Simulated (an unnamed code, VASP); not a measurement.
**Two plane-wave programs on GaP**

```
Ga P
1.0
     0.00000    2.72000    2.72000
     2.72000    0.00000    2.72000
     2.72000    2.72000    0.00000
Ga P
1 1
Cartesian
  0.0000 0.0000 0.0000
  1.3600 1.3600 1.3600
```

Alike in both runs: task single point; functional LDA; k mesh 6 × 6 × 6; occupations gaussian, width 0.1 eV; no spin polarisation.

```csv
,VASP,unnamed code
version,VASP 6.6.1,unnamed code
potentials or method,"VASP PAW LDA potentials, release 64 (Ga_d, P), cutoff 500 eV","scalar-relativistic, plane waves, PAW"
valence electrons in the cell,18,18
```

|  | VASP | unnamed code | unnamed code less VASP |
| --- | --- | --- | --- |
| gap on the k mesh at the Fermi level (eV) | 1.48 | 1.48 | +0.001 |
| least direct gap on the mesh (eV) | 1.68 | 1.65 | -0.029 |
| pressure (GPa) | -2.2 | -2.3 | -0.06 |

LDA's correlation is that of Perdew and Zunger in VASP and of Perdew and Wang (1992) in the unnamed code.

How long it took:

|  | VASP | unnamed code |
| --- | --- | --- |
| wall time | not given | 0.34 s |
| run on | 1 core | 8 threads |
| processor | Intel Xeon 8259CL | AMD EPYC 7R43 (Zen 3) |
| launch command | `mpirun -np 1 vasp_std > vasp.out` | `dft run input.yaml --threads 8 --pin off --max-ram 24576MiB --backend cpu --events-out ev --progress --plain --runs-dir out` |

Each time is that of a single run on a shared host, so it is rough. A time includes anything else that the run computed. The unnamed code was a development build.
